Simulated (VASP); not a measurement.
# MoS2 (P6_3/mmc) in VASP: further runs

Runs on MoS2. Level: PBEsol. Tasks: single point.

Program: VASP 6.6.1. These are calculated values, not measurements. Logs are shortened: lines on timing, memory, paths and dates and some standing lists are left out, and cuts for length are marked.

**1. The cell of the first run**

The structure is hexagonal, space group P6_3/mmc (No. 194). The conventional cell has a = 3.128 Å, b = 3.128 Å, c = 12.981 Å, α = 90.00°, β = 90.00°, γ = 120.00°. Within 3.2 Å of Mo (site symmetry -6m2) lie 6 S at 2.42 Å and 6 Mo at 3.13 Å. S (site symmetry 3m) has 3 Mo at 2.42 Å and 7 S at 3.13 to 3.22 Å within 3.3 Å.

**2. Single point, PBEsol (18.34 Å³/atom)**

INCAR

```
ALGO = Normal ; EDIFF = 1E-7
ENCUT = 520 ; GGA = PS
ISIF = 2 ; ISMEAR = 1
LASPH = True ; LCHARG = True
LELF = True ; LREAL = False
LVHAR = True ; LWAVE = False
NBANDS = 35 ; NELM = 100
PREC = Accurate ; SIGMA = 0.17
```

KPOINTS

```
k-points
0
Gamma
  12 12 4
```

POSCAR

```
MoS2
1.0
    3.1283671121      0.0000000000      0.0000000000
   -1.5641835561      2.7092453914      0.0000000000
    0.0000000000      0.0000000000     12.9811593315
Mo S
2 4
Direct
    0.3333333333      0.6666666667      0.2500000000
    0.6666666667      0.3333333333      0.7500000000
    0.3333333333      0.6666666667      0.6259932117
    0.6666666667      0.3333333333      0.1259932117
    0.3333333333      0.6666666667      0.8740067883
    0.6666666667      0.3333333333      0.3740067883
```

Potentials or basis: VASP PAW PBE potentials, release 64 (Mo_sv, S).

Run with:

```bash
cat potpaw_PBE.64/Mo_sv/POTCAR potpaw_PBE.64/S/POTCAR > POTCAR
mpirun -np 1 vasp_std > vasp.out
```

OUTCAR:

```text
EDIFF = 1E-7
   ENCUT = 520
   GGA = PS
   ISIF = 2
   ISMEAR = 1
   LASPH = True
   LREAL = False
   NELM = 100
   PREC = Accurate

 ion  position               nearest neighbor table
   1  0.333  0.667  0.250-   4 2.42   6 2.42   4 2.42   6 2.42   4 2.42   6 2.42
   2  0.667  0.333  0.750-   3 2.42   5 2.42   3 2.42   5 2.42   3 2.42   5 2.42
   3  0.333  0.667  0.626-   2 2.42   2 2.42   2 2.42
   4  0.667  0.333  0.126-   1 2.42   1 2.42   1 2.42
   5  0.333  0.667  0.874-   2 2.42   2 2.42   2 2.42
   6  0.667  0.333  0.374-   1 2.42   1 2.42   1 2.42

  LATTYP: Found a hexagonal cell.
 ALAT       =     3.1283671121
 C/A-ratio  =     4.1494999999

  Lattice vectors:

 A1 = (   3.1283671121,   0.0000000000,   0.0000000000)
 A2 = (  -1.5641835561,   2.7092453914,   0.0000000000)
 A3 = (   0.0000000000,   0.0000000000,  12.9811593315)

Analysis of symmetry for initial positions (statically):
=====================================================================
 Subroutine PRICEL returns:
 Original cell was already a primitive cell.

 Routine SETGRP: Setting up the symmetry group for a
 hexagonal supercell.

 Subroutine GETGRP returns: Found 24 space group operations
 (whereof 12 operations were pure point group operations)
 out of a pool of 24 trial point group operations.

The static configuration has the point symmetry D_3d.
 The point group associated with its full space group is D_6h.

Analysis of symmetry for dynamics (positions and initial velocities):
=====================================================================
 Subroutine PRICEL returns:
 Original cell was already a primitive cell.

 Routine SETGRP: Setting up the symmetry group for a
 hexagonal supercell.

 Subroutine GETGRP returns: Found 24 space group operations
 (whereof 12 operations were pure point group operations)
 out of a pool of 24 trial point group operations.

The dynamic configuration has the point symmetry D_3d.
 The point group associated with its full space group is D_6h.

 Subroutine INISYM returns: Found 24 space group operations
 (whereof 12 operations are pure point group operations),
 and found     1 'primitive' translations

----------------------------------------------------------------------------------------

                                     Primitive cell

  volume of cell :     110.0220

  direct lattice vectors                    reciprocal lattice vectors
     3.128367112  0.000000000  0.000000000     0.319655579  0.184553234  0.000000000
    -1.564183556  2.709245391  0.000000000     0.000000000  0.369106469  0.000000000
     0.000000000  0.000000000 12.981159332     0.000000000  0.000000000  0.077034722

  length of vectors
     3.128367112  3.128367112 12.981159332     0.369106469  0.369106469  0.077034722

  position of ions in fractional coordinates (direct lattice)
     0.333333333  0.666666667  0.250000000
     0.666666667  0.333333333  0.750000000
     0.333333333  0.666666667  0.625993212
     0.666666667  0.333333333  0.125993212
     0.333333333  0.666666667  0.874006788
     0.666666667  0.333333333  0.374006788

  ion indices of the primitive-cell ions
   primitive index   ion index
                 1           1
                 2           2
                 3           3
                 4           4
                 5           5
                 6           6

----------------------------------------------------------------------------------------

 KPOINTS: k-points

Automatic generation of k-mesh.
 Grid dimensions read from file:
 generate k-points for:   12   12    4

 Generating k-lattice:

  Cartesian coordinates                     Fractional coordinates (reciprocal lattice)
     0.026637965  0.015379436  0.000000000     0.083333333  0.000000000  0.000000000
     0.000000000  0.030758872  0.000000000     0.000000000  0.083333333  0.000000000
     0.000000000  0.000000000  0.019258680     0.000000000  0.000000000  0.250000000

  Length of vectors
     0.030758872  0.030758872  0.019258680

  Shift w.r.t. Gamma in fractional coordinates (k-lattice)
     0.000000000  0.000000000  0.000000000

 Subroutine IBZKPT returns following result:
 ===========================================

 Found     57 irreducible k-points:

 Following reciprocal coordinates:
            Coordinates               Weight
  0.000000  0.000000  0.000000      1.000000
  0.083333  0.000000  0.000000      6.000000
  0.166667 -0.000000  0.000000      6.000000
  0.250000 -0.000000  0.000000      6.000000
  0.333333  0.000000  0.000000      6.000000
  0.416667 -0.000000  0.000000      6.000000
[... 16 lines left out ...]
  0.250000 -0.000000  0.250000     12.000000
  0.333333  0.000000  0.250000     12.000000
 [... further k-points ...]
   k-points           NKPTS =     57   k-points in BZ     NKDIM =     57   number of bands    NBANDS=     35
   number of dos      NEDOS =    301   number of ions     NIONS =      6
   total plane-waves  NPLWV =  56448
   dimension x,y,z NGX =    24 NGY =   24 NGZ =   98
   dimension x,y,z NGXF=    48 NGYF=   48 NGZF=  196
   ions per type =               2   4
   NGX,Y,Z   is equivalent  to a cutoff of  12.75, 12.75, 12.55 a.u.
   NGXF,Y,Z  is equivalent  to a cutoff of  25.51, 25.51, 25.10 a.u.
 SYSTEM =  unknown system
   PREC   = accura    normal or accurate (medium, high low for compatibility)
   ISTART =      0    job   : 0-new  1-cont  2-samecut
   ICHARG =      2    charge: 1-file 2-atom 10-const
   ISPIN  =      1    spin polarized calculation?
   LNONCOLLINEAR =      F non collinear calculations
   LSORBIT =      F    spin-orbit coupling
   LASPH  =      T    aspherical Exc in radial PAW
   ENCUT  =  520.0 eV  38.22 Ry    6.18 a.u.   5.82  5.82 24.14*2*pi/ulx,y,z
   NELM   =    100;   NELMIN=  2; NELMDL= -5     # of ELM steps
   EDIFF  = 0.1E-06   stopping-criterion for ELM
   LREAL  =      F    real-space projection
   EDIFFG = 0.1E-05   stopping-criterion for IOM
   NSW    =      0    number of steps for IOM
   IBRION =     -1    ionic relax: 0-MD 1-quasi-New 2-CG
   NFREE  =      0    steps in history (QN), initial steepest desc. (CG)
   ISIF   =      2    stress and relaxation
   ISYM   =      2    0-nonsym 1-usesym 2-fastsym
   POTIM  = 0.5000    time-step for ionic-motion
   TEBEG  =    0.0;   TEEND  =   0.0 temperature during run
   PSTRESS=    0.0 pullay stress
   NELECT =      52.0000    total number of electrons
   NUPDOWN=      -1.0000    fix difference up-down
   EMIN   =  10.00;   EMAX   =-10.00  energy-range for DOS
   EFERMI =   0.00;   METHOD = LEGACY
   ISMEAR =     1;   SIGMA  =   0.17  broadening in eV -4-tet -1-fermi 0-gaus
   EFERMI_NEDOS =   21; number of points for ismear=-14 and -15
   IALGO  =     38    algorithm
   IMIX   =      4    mixing-type and parameters
     AMIX     =   0.40;   BMIX     =  1.00
     AMIX_MAG =   1.60;   BMIX_MAG =  1.00
  volume/ion in A,a.u.               =      18.34       123.74
  Fermi-wavevector in a.u.,A,eV,Ry     =   1.275213  2.409803 22.125365  1.626168
  Thomas-Fermi vector in A             =   2.407938
   LORBIT       =      0    0 simple, 1 ext, 2 COOP (PROOUT), +10 PAW based schemes
   GGA     = PS    functional components
   LHFCALC =     F    Hartree Fock is set to
   AEXX    =    0.0000 exact exchange contribution
   IVDW    =     0    specifies the selected vdW correction
   LEPSILON=     F    determine dielectric tensor
   LRPA    =     F    only Hartree local field effects (RPA)
 non-spin polarized calculation
 Methfessel and Paxton  Order N= 1 SIGMA  =   0.17
  energy-cutoff  :      520.00
  volume of cell :      110.02
 maximum number of plane-waves:      2988
 NGX is ok and might be reduce to    24

 number of electron      52.0000004 magnetization

 Free energy of the ion-electron system (eV)
  ---------------------------------------------------
  ext. energy  EPLUGINS =         0.00000000
  ---------------------------------------------------
  free energy    TOTEN  =       -46.82071097 eV

  energy without entropy =      -46.82187069  energy(sigma->0) =      -46.82109754

 E-fermi :   6.6864     XC(G=0): -10.8024

 val. band max:        6.6187723826   @ k =   0.0000   0.0000   0.2500
 cond. band min:       6.6883266613   @ k =   0.0000   0.0000   0.0000
 fundamental gap:      0.0695542787
 Fermi energy:         6.6864290069

 k-point     1 :       0.0000    0.0000    0.0000
  band No.  band energies     occupation
      1     -54.3153      2.00000
      2     -54.3152      2.00000
      3     -28.5198      2.00000
      4     -28.5197      2.00000
      5     -28.2316      2.00000
      6     -28.2316      2.00000
[... 27 lines left out ...]
     34       9.4912     -0.00000
     35      12.7340      0.00000

 k-point     2 :       0.0833    0.0000    0.0000
  band No.  band energies     occupation
      1     -54.3121      2.00000
      2     -54.3121      2.00000
      3     -28.5139      2.00000
      4     -28.5139      2.00000
      5     -28.2617      2.00000
      6     -28.2617      2.00000
[... 27 lines left out ...]
     34       9.4944     -0.00000
     35      13.2272      0.00000

 k-point     3 :       0.1667   -0.0000    0.0000
  band No.  band energies     occupation
      1     -54.3036      2.00000
      2     -54.3036      2.00000
      3     -28.4979      2.00000
      4     -28.4979      2.00000
      5     -28.3431      2.00000
      6     -28.3431      2.00000
[... 27 lines left out ...]
     34       9.9100     -0.00000
     35      14.0487      0.00000
[... 723 lines left out ...]
 k-point    23 :       0.2500   -0.0000    0.2500
  band No.  band energies     occupation
      1     -54.2919      2.00000
      2     -54.2919      2.00000
      3     -28.4760      2.00000
      4     -28.4760      2.00000
      5     -28.4528      2.00000
      6     -28.4528      2.00000
[... 27 lines left out ...]
     34      10.3033      0.00000
     35      14.2220      0.00000

 k-point    24 :       0.3333    0.0000    0.2500
  band No.  band energies     occupation
      1     -54.2802      2.00000
      2     -54.2802      2.00000
      3     -28.5606      2.00000
      4     -28.5606      2.00000
      5     -28.4540      2.00000
      6     -28.4540      2.00000
[... 27 lines left out ...]
     34      10.5849      0.00000
     35      13.6944      0.00000

 [... further k-points ...]

------------------------ aborting loop because EDIFF is reached ----------------------------------------

  FORCE on cell =-STRESS in cart. coord.  units (eV):
  Direction    XX          YY          ZZ          XY          YZ          ZX
  --------------------------------------------------------------------------------------
  -------------------------------------------------------------------------------------
  Total       -1.0680264     -1.0680264     -5.6223699      0.0000000     -0.0000000      0.0000000
  in kB      -15.5529597    -15.5529597    -81.8748388      0.0000000     -0.0000000      0.0000000
  external PRESSURE =     -37.6602527 kB  Pullay stress =       0.0000000 kB

 VOLUME and BASIS-vectors are now :
 -----------------------------------------------------------------------------
  energy-cutoff  :      520.00
  volume of cell :      110.02
      direct lattice vectors                 reciprocal lattice vectors
     3.128367112  0.000000000  0.000000000     0.319655579  0.184553234  0.000000000
    -1.564183556  2.709245391  0.000000000     0.000000000  0.369106469  0.000000000
     0.000000000  0.000000000 12.981159332     0.000000000  0.000000000  0.077034722

 POSITION                                       TOTAL-FORCE (eV/Angst)
 -----------------------------------------------------------------------------------
     -0.00000      1.80616      3.24529        -0.000000      0.000000     -0.000000
      1.56418      0.90308      9.73587         0.000000     -0.000000     -0.000000
     -0.00000      1.80616      8.12612        -0.000000      0.000000      0.830975
      1.56418      0.90308      1.63554        -0.000000      0.000000      0.830975
     -0.00000      1.80616     11.34562         0.000000     -0.000000     -0.830975
      1.56418      0.90308      4.85504         0.000000     -0.000000     -0.830975
 -----------------------------------------------------------------------------------
    total drift:                               -0.000000      0.000000     -0.000000

  FREE ENERGIE OF THE ION-ELECTRON SYSTEM (eV)
  ---------------------------------------------------
  free  energy   TOTEN  =       -46.8207109706 eV

  energy  without entropy=      -46.8218706895  energy(sigma->0) =      -46.82109754
```

Wall time 2.1 min (1 thread of Intel Xeon 8481C, shared host); peak memory 0.33 GiB.

Results:

```yaml
Free_energy: -46.8207 eV
Pressure: -3.8 GPa
Largest_force: 0.831 eV/Å
Band_gap_on_the_k_mesh: 1.14 eV (least direct gap 1.87 eV)
```

Forces on the atoms (eV/Å):
```
Mo   0.000  0.000  0.000
Mo   0.000  0.000  0.000
S    0.000  0.000  0.831
S    0.000  0.000  0.831
S    0.000  0.000 -0.831
S    0.000  0.000 -0.831
```

Caveat: the stress differs along the axes, from -8 to -2 GPa; the PAW data sets were made with another functional, which shifts forces and pressure a little; this functional lacks dispersion, which binds layers or chains, so the pressure and a relaxed spacing across them are unreliable. Expect the measured gap to be larger: semilocal functionals such as PBEsol lack the derivative discontinuity.

**3. Single point, PBEsol (18.34 Å³/atom)**

INCAR

```
PREC = Accurate ; ENCUT = 520
EDIFF = 1E-6 ; ISMEAR = 1
SIGMA = 0.13 ; LREAL = False
LASPH = True ; NELM = 80
ALGO = Normal ; ISIF = 2
LWAVE = False ; LCHARG = False
GGA = PS ; NBANDS = 35
```

KPOINTS

```
regular mesh
0
Gamma
  12 12 4
```

Changes to POSCAR since step 2:

```diff
@@ -2,5 +2,5 @@
 1.0
-    3.1283671121      0.0000000000      0.0000000000
-   -1.5641835561      2.7092453914      0.0000000000
-    0.0000000000      0.0000000000     12.9811593315
+    3.0165620417      0.0000000000      0.0000000000
+   -1.5082810209      2.6124193602      0.0000000000
+    0.0000000000      0.0000000000     13.9612524415
 Mo S
```

Potentials or basis: VASP PAW PBE potentials, release 64 (Mo_sv, S).

Run with:

```bash
cat potpaw_PBE.64/Mo_sv/POTCAR potpaw_PBE.64/S/POTCAR > POTCAR
mpirun -np 1 vasp_std > vasp.out
```

Wall time 2.1 min (1 thread of Intel Xeon 8481C, shared host); peak memory 0.34 GiB.

The run converged. Its results:

```
Free energy            : -46.0036 eV
Pressure               : -4.2 GPa
Largest force          : 2.092 eV/Å
Band gap on the k mesh : 0.89 eV (least direct gap 1.53 eV)
```

Forces in eV/Å, atoms in the order of the input:
```
Mo   0.000  0.000  0.000
Mo   0.000  0.000  0.000
S    0.000  0.000  2.092
S    0.000  0.000  2.092
S    0.000  0.000 -2.092
S    0.000  0.000 -2.092
```

Stress tensor (GPa, compression positive):
```
  4.55   0.00   0.00
  0.00   4.55   0.00
  0.00   0.00 -21.77
```

Levels at points of the mesh, in eV from the valence-band top:
| k point | band 24 | band 25 | band 26 | band 27 | band 28 | band 29 |
| --- | --- | --- | --- | --- | --- | --- |
| (0.00, 0.00, 0.00) | -0.61 | -0.59 | -0.59 | 2.95 | 2.95 | 3.00 |
| (0.50, 0.00, 0.00) | -0.91 | -0.35 | -0.27 | 2.60 | 2.91 | 2.94 |
| (0.00, 0.00, 0.50) | -0.60 | -0.60 | -0.60 | 2.97 | 2.97 | 2.97 |
| (0.50, 0.00, 0.50) | -0.94 | -0.31 | -0.31 | 2.75 | 2.75 | 2.94 |

Caveat: the stress differs along the axes, from -22 to 5 GPa; the PAW data sets were made with another functional, which shifts forces and pressure a little; this functional lacks dispersion, which binds layers or chains, so the pressure and a relaxed spacing across them are unreliable.

**4. Single point, PBEsol (18.34 Å³/atom)**

INCAR

```
PREC     = Accurate       # precision mode
ENCUT    = 520            # plane-wave cutoff, eV
EDIFF    = 1E-6           # SCF threshold, eV
ISMEAR   = 1              # smearing method
SIGMA    = 0.149          # smearing width, eV
LREAL    = F              # projectors in reciprocal space
LASPH    = T              # aspherical terms in the spheres
NELM     = 60             # most SCF steps
ALGO     = Normal         # electronic algorithm
ISIF     = 2              # what is computed and relaxed
LWAVE    = F              # write WAVECAR
LCHARG   = T              # write CHGCAR
GGA      = PS             # functional
LELF     = T              # ELF
LVHAR    = T            
NBANDS   = 35             # bands
```

KPOINTS

```
Automatic mesh
0
Gamma
  12 12 4
```

Changes to POSCAR since step 3:

```diff
@@ -2,5 +2,5 @@
 1.0
-    3.0165620417      0.0000000000      0.0000000000
-   -1.5082810209      2.6124193602      0.0000000000
-    0.0000000000      0.0000000000     13.9612524415
+    3.1665563535      0.0000000000      0.0000000000
+   -1.5832781768      2.7423182446      0.0000000000
+    0.0000000000      0.0000000000     12.6699371631
 Mo S
```

Run with:

```bash
cat potpaw_PBE.64/Mo_sv/POTCAR potpaw_PBE.64/S/POTCAR > POTCAR
mpirun -np 1 vasp_std > vasp.out
```

Wall time 100 s (1 thread of Intel Xeon 8481C, shared host); peak memory 0.33 GiB.

Results (log left out):

| Quantity | Value |
| --- | --- |
| Free energy | -46.8784 eV |
| Pressure | -3.5 GPa |
| Largest force | 0.382 eV/Å |
| Band gap on the k mesh | 1.00 eV (least direct gap 1.69 eV) |

Forces in eV/Å, atoms in the order of the input:
```
Mo   0.000  0.000  0.000
Mo   0.000  0.000  0.000
S    0.000  0.000  0.382
S    0.000  0.000  0.382
S    0.000  0.000 -0.382
S    0.000  0.000 -0.382
```

Stress tensor (GPa, compression positive):
```
-3.36  0.00  0.00
 0.00 -3.36  0.00
 0.00  0.00 -3.68
```

Levels at points of the mesh, in eV from the valence-band top:
```tsv
k point	band 22	band 23	band 24	band 25	band 26	band 27	band 28	band 29	band 30	band 31
(0.00, 0.00, 0.00)	-1.97	-1.97	-1.29	-1.05	0.00	2.25	2.25	2.27	2.27	2.43
(0.50, 0.00, 0.00)	-2.40	-1.53	-1.39	-1.27	-1.18	1.76	1.79	2.14	2.38	2.97
(0.00, 0.00, 0.50)	-1.99	-1.99	-1.99	-0.27	-0.27	2.25	2.25	2.25	2.25	2.50
(0.50, 0.00, 0.50)	-2.51	-1.46	-1.46	-1.22	-1.22	1.77	1.77	2.27	2.27	3.30
```

Caveat: the cell stands under tension; the PAW data sets were made with another functional, which shifts forces and pressure a little; this functional lacks dispersion, which binds layers or chains, so the pressure and a relaxed spacing across them are unreliable. A k mesh can miss the band edges.

**5. Overview**

```tsv
cell	smearing	gap on the mesh (eV)	pressure (GPa)	largest force (eV/Å)
a = 3.128, b = 3.128, c = 12.981 Å, angles 90.0, 90.0, 120.0°, 6 atoms	methfessel-paxton 0.17 eV	1.14	-3.8	0.83
a = 3.017, b = 3.017, c = 13.961 Å, angles 90.0, 90.0, 120.0°, 6 atoms	methfessel-paxton 0.13 eV	0.89	-4.2	2.09
a = 3.167, b = 3.167, c = 12.670 Å, angles 90.0, 90.0, 120.0°, 6 atoms	methfessel-paxton 0.149 eV	1.00	-3.5	0.38
```

Alike in all rows: task single point; level PBEsol; potentials or basis VASP PAW PBE potentials, release 64 (Mo_sv, S); no spin polarisation; k mesh 12 × 12 × 4; cutoff (eV) 520.

Caveats: the PAW data sets were made with another functional, which shifts forces and pressure a little; this functional lacks dispersion, which binds layers or chains, so the pressure and a relaxed spacing across them are unreliable; the stress differs along the axes, from -8 to -2 GPa (at least some runs); the stress differs along the axes, from -22 to 5 GPa (at least some runs); the cell stands under tension (at least some runs).

Absolute energies hang on the potentials; compare differences alone.

The gap in the log of VASP goes by the Fermi energy; the results here count the filled bands.